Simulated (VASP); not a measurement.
Crystal: LiBr.

```
Br Li
1.0
     0.00000    2.71347    2.71347
     2.71347    0.00000    2.71347
     2.71347    2.71347    0.00000
Br Li
1 1
Direct
  0.50000 0.50000 0.50000
  0.00000 0.00000 0.00000
```

Base run:

| Quantity | Value |
| --- | --- |
| Program | VASP 6.6.1 |
| Functional | r2SCAN |
| Potentials or basis | VASP PAW PBE potentials, release 64 (Br, Li_sv) |
| Cutoff | 830 eV |
| k mesh | 8 × 8 × 8 |
| Occupations | fermi-dirac, width 0.05 eV |
| Spin | no spin polarisation |

Its results: band gap on the k mesh 6.08 eV; pressure 0.4 GPa.

Problem. The run is repeated on the same cell with these changes: functional from r2SCAN to LDA; potentials or basis from VASP PAW PBE potentials, release 64 (Br, Li_sv) to VASP PAW LDA potentials, release 64 (Br, Li_sv); cutoff from 830 eV to 750 eV. What comes out?

Solution. Band gap on the k mesh 4.84 eV; pressure -1.9 GPa.

Caveats: the PAW data sets were made with another functional, which shifts forces and pressure a little (at least some runs).

A k mesh can miss the band edges.

Wall time of the runs with 2 atoms in the input: LDA single point, 10 s; r2SCAN single point, 76 s. They ran on one MPI rank of AMD EPYC 9R45 (Zen 5). Launch command: `mpirun -np 1 vasp_std > vasp.out`. Each time covers all that its run computed. The hosts were shared with other jobs, which can slow a run.
